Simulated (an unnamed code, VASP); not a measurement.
## SrMg in VASP and in the unnamed code

The input INCAR:

```
SYSTEM = SrMg
ALGO = Normal
EDIFF = 1E-6
ENCUT = 520
ISIF = 2
ISMEAR = 0
LASPH = .TRUE.
LCHARG = .FALSE.
LREAL = .FALSE.
LWAVE = .FALSE.
NBANDS = 13
NELM = 80
PREC = Accurate
SIGMA = 0.15
```

File KPOINTS:

```
k-points
0
G
  12 12 12
  0 0 0
```

Contents of POSCAR:

```
SrMg
1.0
    3.9000000000      0.0000000000      0.0000000000
    0.0000000000      3.9000000000      0.0000000000
    0.0000000000      0.0000000000      3.9000000000
Sr Mg
1 1
Direct
    0.5000000000      0.5000000000      0.5000000000
    0.0000000000      0.0000000000      0.0000000000
```

Input for the unnamed code:

```yaml
crystal:
  lattice:
    - [3.9, 0.0, 0.0]
    - [0.0, 3.9, 0.0]
    - [0.0, 0.0, 3.9]
  atoms:
    - { symbol: Sr, position: [0.5, 0.5, 0.5] }
    - { symbol: Mg, position: [0.0, 0.0, 0.0] }
basis:
  ecutwfc: 420
kpoints:
  mp_grid: { grid: [12, 12, 12] }
hamiltonian:
  xc: lda
scf:
  occupations: { method: gaussian, width: 0.15 }
output:
  forces: true
  stress: true
  eigenvalues: true
```

Alike in both runs: task single point; functional LDA; k mesh 12 × 12 × 12; occupations gaussian, width 0.15 eV; no spin polarisation.

|  | VASP | unnamed code |
| --- | --- | --- |
| version | VASP 6.6.1 | unnamed code |
| potentials or method | VASP PAW LDA potentials, release 64 (Sr_sv, Mg) | scalar-relativistic, plane waves, PAW |
| plane-wave cutoff (eV) | 520 | 420 |
| valence electrons in the cell | 12 | 20 |

The unnamed code gave:

| Quantity | Value |
| --- | --- |
| gap on the k mesh at the Fermi level (eV) | none |
| pressure (GPa) | 3.4 |

Question: Which values does VASP return?

Answer: gap on the k mesh at the Fermi level (eV): none; pressure (GPa): 3.3.

LDA's correlation is that of Perdew and Zunger in VASP and of Perdew and Wang (1992) in the unnamed code. A gap of «none» marks a metal or a gap that the smearing closes. VASP's potentials hold 12 valence electrons a cell and the unnamed code's 20, so a difference there can come from the potentials and not from the codes.
